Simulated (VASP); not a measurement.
# Si16O (a cell with a defect) in VASP: notebook, part 2 of 2

VASP 6.6.1. The steps go on from the part before.

## (3) Single point, PBE+D3(BJ), collinear spin, zero start

INCAR

```
PREC = Accurate
ENCUT = 520
EDIFF = 1E-6
ISMEAR = -1
SIGMA = 0.05
LREAL = Auto
LASPH = True
NELM = 150
ALGO = Normal
ISIF = 2
LWAVE = False
LCHARG = False
ISPIN = 2
MAGMOM = 0 0 0 0 0 0 0 0 0 0 0 0 0 0 0 0 0
LORBIT = 11
GGA = PE
IVDW = 12
NBANDS = 53
```

KPOINTS

```
Automatic mesh
0
Gamma
  2 2 2
```

POSCAR

```
Si16O
1.0
    0.0000000000      5.4300000000      5.4300000000
    5.4300000000      0.0000000000      5.4300000000
    5.4300000000      5.4300000000      0.0000000000
Si O
16 1
Direct
    0.0137384899     -0.0047513812      0.0252302026
    0.1632504604      0.0951473297      0.1477440147
    0.0051841621     -0.0452394107      0.5270441989
    0.1877716390     -0.0228913444      0.6657274401
    0.0068692449      0.5089502762     -0.0308287293
    0.1208747698      0.6009852670      0.1517955801
   -0.0409576427      0.4217863720      0.5159116022
    0.0688305709      0.5850552486      0.6151841621
    0.5412062615      0.0299355433      0.0208379374
    0.6202762431      0.1775138122      0.1733885820
    0.5079742173      0.0462430939      0.5488581952
    0.6429005525      0.1892357274      0.6463259669
    0.5042357274      0.5316022099     -0.0379005525
    0.5953499079      0.6574493554      0.1229926335
    0.4321546961      0.5086372007      0.4746777164
    0.5606813996      0.6894106814      0.5944014733
    0.8450184162      0.2773941068      0.5385911602
```

Potentials or basis: VASP PAW PBE potentials, release 64 (Si, O).

Command:

```
$ cat potpaw_PBE.64/Si/POTCAR potpaw_PBE.64/O/POTCAR > POTCAR
$ mpirun -np 1 vasp_std > vasp.out
```

Wall time 4.7 min (1 thread of Intel Xeon 6975P-C (Granite Rapids), shared host); peak memory 0.71 GiB.

Results (log left out):

* Free energy: -93.1159 eV
* Pressure: -0.9 GPa
* Largest force: 2.283 eV/Å
* Band gap on the k mesh: 0.15 eV
* Net moment: 0.00 μB per cell
* Valence electrons inside the program's atomic spheres: Si 1.62, 1.64, 1.65, 1.61, 1.63, 1.69, 1.66 (each value once); O 5.21
* Dispersion energy per atom: -0.309 eV

Forces in eV/Å, atoms in the order of the input:
```
Si  -0.498  0.264 -0.648
Si   0.280 -0.641  0.570
Si  -1.495 -1.123 -0.601
Si   1.102  1.389  1.058
Si   0.874  1.042 -1.226
Si  -0.419 -0.794  0.177
Si   0.418 -0.078  2.243
Si   0.616  0.316  0.101
Si   0.333 -0.254 -0.748
Si  -1.463  0.203 -0.028
Si  -0.863 -0.484 -0.355
Si  -0.182  0.203 -2.005
Si   1.274 -0.062 -0.348
Si  -1.237 -0.150  1.416
Si   1.018  0.341  0.402
Si   0.030 -0.056 -0.158
O    0.210 -0.117  0.151
```

Stress tensor (GPa, compression positive):
```
-2.68  0.78  0.57
 0.78 -0.33  0.36
 0.57  0.36  0.25
```

Levels at points of the mesh, in eV from the valence-band top:
Spin up:
```tsv
k point	band 33	band 34	band 35	band 36	band 37	band 38
(0.00, 0.00, 0.00)	-0.40	-0.15	0.00	0.22	0.54	0.62
(0.50, 0.00, 0.00)	-0.96	-0.75	-0.45	0.16	0.83	1.20
(0.00, 0.50, 0.00)	-0.76	-0.60	-0.44	0.62	0.76	0.89
(0.00, 0.00, 0.50)	-0.78	-0.58	-0.08	0.15	0.81	0.83
(0.50, 0.50, 0.50)	-0.91	-0.70	-0.26	0.65	0.91	1.31
(0.50, 0.50, 0.00)	-0.98	-0.82	-0.54	0.63	0.78	1.29
(0.00, 0.50, 0.50)	-1.07	-0.81	-0.28	0.75	1.16	1.18
(0.50, 0.00, 0.50)	-1.00	-0.81	-0.29	0.37	0.89	1.28
```
Spin down:
| k point | band 32 | band 33 | band 34 | band 35 | band 36 | band 37 | band 38 | band 39 |
| --- | --- | --- | --- | --- | --- | --- | --- | --- |
| (0.00, 0.00, 0.00) | -0.52 | -0.40 | -0.15 | 0.00 | 0.22 | 0.54 | 0.62 | 0.89 |
| (0.50, 0.00, 0.00) | -1.08 | -0.96 | -0.75 | -0.45 | 0.16 | 0.83 | 1.20 | 1.31 |
| (0.00, 0.50, 0.00) | -1.08 | -0.76 | -0.60 | -0.44 | 0.62 | 0.76 | 0.89 | 1.26 |
| (0.00, 0.00, 0.50) | -1.05 | -0.78 | -0.58 | -0.08 | 0.15 | 0.81 | 0.83 | 1.22 |
| (0.50, 0.50, 0.50) | -1.00 | -0.91 | -0.70 | -0.26 | 0.65 | 0.91 | 1.31 | 1.44 |
| (0.50, 0.50, 0.00) | -1.30 | -0.98 | -0.82 | -0.54 | 0.63 | 0.78 | 1.29 | 1.54 |
| (0.00, 0.50, 0.50) | -1.24 | -1.07 | -0.81 | -0.28 | 0.75 | 1.16 | 1.18 | 1.43 |
| (0.50, 0.00, 0.50) | -1.16 | -1.00 | -0.81 | -0.29 | 0.37 | 0.89 | 1.28 | 1.55 |

Caveat: the k points lie up to 0.50 Å⁻¹ apart.

## (4) Single point, PBE+D3(BJ), collinear spin, zero start

Edit INCAR of step 3 so:

```diff
@@ -6,3 +6,3 @@
 LREAL = Auto
-LASPH = True
+LASPH = T
 NELM = 150
@@ -10,4 +10,4 @@
 ISIF = 2
-LWAVE = False
-LCHARG = False
+LWAVE = F
+LCHARG = F
 ISPIN = 2
```

KPOINTS is that of step 3.

POSCAR

```
Si16O
1.0
    0.0000000000      5.4300000000      5.4300000000
    5.4300000000      0.0000000000      5.4300000000
    5.4300000000      5.4300000000      0.0000000000
Si O
16 1
Direct
    0.0414088398     -0.0483885820      0.0421270718
    0.1377071823      0.1167127072      0.1576335175
   -0.0033149171     -0.0634254144      0.5270902394
    0.2203038674     -0.0442817680      0.6978360958
   -0.0131307551      0.4742725599     -0.0017311234
    0.0840331492      0.6203867403      0.1302209945
   -0.0314548803      0.4421915285      0.4910865562
    0.0626887661      0.5751012891      0.6325414365
    0.5079189687      0.0323756906      0.0394106814
    0.6761418048      0.1550920810      0.1214088398
    0.5201841621      0.0844935543      0.4935359116
    0.6406445672      0.1696500921      0.6733149171
    0.4806906077      0.5550920810     -0.0138397790
    0.6398987109      0.6663259669      0.0943186004
    0.4287845304      0.5392817680      0.4923204420
    0.5291712707      0.6890423573      0.5997237569
    0.8602486188      0.2863996317      0.5112246777
```

Command:

```
$ cat potpaw_PBE.64/Si/POTCAR potpaw_PBE.64/O/POTCAR > POTCAR
$ mpirun -np 1 vasp_std > vasp.out
```

Run time: 4.3 min. Hardware: 1 thread of Intel Xeon 6975P-C (Granite Rapids), shared host; peak memory 0.7 GiB.

The run converged. Its results:

```
Free energy                                           : -92.9674 eV
Pressure                                              : -0.6 GPa
Largest force                                         : 2.527 eV/Å
Band gap on the k mesh                                : 0.12 eV
Net moment                                            : 0.00 μB per cell
Valence electrons inside the program's atomic spheres : Si 1.73, 1.68, 1.61, 1.64, 1.72, 1.59, 1.69, 1.65, 1.60, 1.58, 1.67, 1.66 (each value once); O 5.08
Dispersion energy per atom                            : -0.308 eV
```

Forces on the atoms (eV/Å):
```
Si   1.668 -0.770  1.380
Si  -0.660  0.631 -1.039
Si   0.798  0.473  0.394
Si  -0.395 -1.871  0.731
Si  -0.148  0.161  0.783
Si  -1.628  1.792 -0.458
Si   0.186 -0.625 -0.360
Si  -0.116  0.622  0.570
Si  -0.123  0.384  0.141
Si   0.864 -0.841 -0.038
Si  -0.055  0.177 -0.595
Si  -1.157 -1.109  1.268
Si  -0.955 -0.225 -0.638
Si   1.329 -0.725 -2.024
Si  -1.534 -0.289 -0.492
Si   0.755  1.893  1.058
O    1.171  0.321 -0.683
```

Stress tensor (GPa, compression positive):
```
 1.55 -0.80  1.63
-0.80 -1.18 -2.10
 1.63 -2.10 -2.29
```

Levels at points of the mesh, in eV from the valence-band top:
Spin up:
```
           k point  band 31  band 32  band 33  band 34  band 35  band 36  band 37  band 38  band 39  band 40
(0.00, 0.00, 0.00)    -1.01    -0.73    -0.68    -0.30    -0.09     0.16     0.45     0.48     0.68     0.80
(0.50, 0.00, 0.00)    -1.71    -1.22    -0.95    -0.63    -0.39     0.12     0.79     0.94     1.26     1.29
(0.00, 0.50, 0.00)    -1.47    -1.24    -0.82    -0.65    -0.36     0.29     0.84     0.94     1.18     1.27
(0.00, 0.00, 0.50)    -1.36    -1.25    -1.15    -0.80    -0.56     0.43     0.82     0.92     0.96     1.23
(0.50, 0.50, 0.50)    -1.73    -1.30    -0.93    -0.75    -0.69     0.54     0.66     1.10     1.30     1.60
(0.50, 0.50, 0.00)    -1.76    -1.44    -1.30    -0.82    -0.68     0.63     0.85     1.10     1.27     1.66
(0.00, 0.50, 0.50)    -1.74    -1.48    -1.02    -0.96     0.00     0.58     1.04     1.11     1.33     1.80
(0.50, 0.00, 0.50)    -1.74    -1.64    -1.28    -0.75    -0.19     0.34     0.98     1.14     1.43     1.53
```
Spin down:
| k point | band 33 | band 34 | band 35 | band 36 | band 37 | band 38 |
| --- | --- | --- | --- | --- | --- | --- |
| (0.00, 0.00, 0.00) | -0.68 | -0.30 | -0.09 | 0.16 | 0.45 | 0.48 |
| (0.50, 0.00, 0.00) | -0.95 | -0.63 | -0.39 | 0.12 | 0.79 | 0.94 |
| (0.00, 0.50, 0.00) | -0.82 | -0.65 | -0.36 | 0.29 | 0.84 | 0.94 |
| (0.00, 0.00, 0.50) | -1.15 | -0.80 | -0.56 | 0.43 | 0.82 | 0.92 |
| (0.50, 0.50, 0.50) | -0.93 | -0.75 | -0.69 | 0.54 | 0.66 | 1.10 |
| (0.50, 0.50, 0.00) | -1.30 | -0.82 | -0.68 | 0.63 | 0.85 | 1.10 |
| (0.00, 0.50, 0.50) | -1.02 | -0.96 | 0.00 | 0.58 | 1.04 | 1.11 |
| (0.50, 0.00, 0.50) | -1.28 | -0.75 | -0.19 | 0.34 | 0.98 | 1.14 |

Caveat: the k points lie up to 0.50 Å⁻¹ apart.

## (5) The runs side by side

| cell | gap on the mesh (eV) | pressure (GPa) | moment (μB) | largest force (eV/Å) |
| --- | --- | --- | --- | --- |
| as given, atomic positions A | none | -0.9 | 0.00 | 2.05 |
| as given, atomic positions B | 0.15 | -0.9 | 0.00 | 2.28 |
| as given, atomic positions C | 0.12 | -0.6 | 0.00 | 2.53 |

Alike in all rows: task single point; level PBE+D3(BJ); potentials or basis VASP PAW PBE potentials, release 64 (Si, O); spin collinear, zero start; k mesh 2 × 2 × 2; cutoff (eV) 520; smearing fermi-dirac 0.05 eV.

Caveats: all runs use coarse meshes.

Total energies depend on the potentials used, so only differences within one code and one set of settings carry meaning.
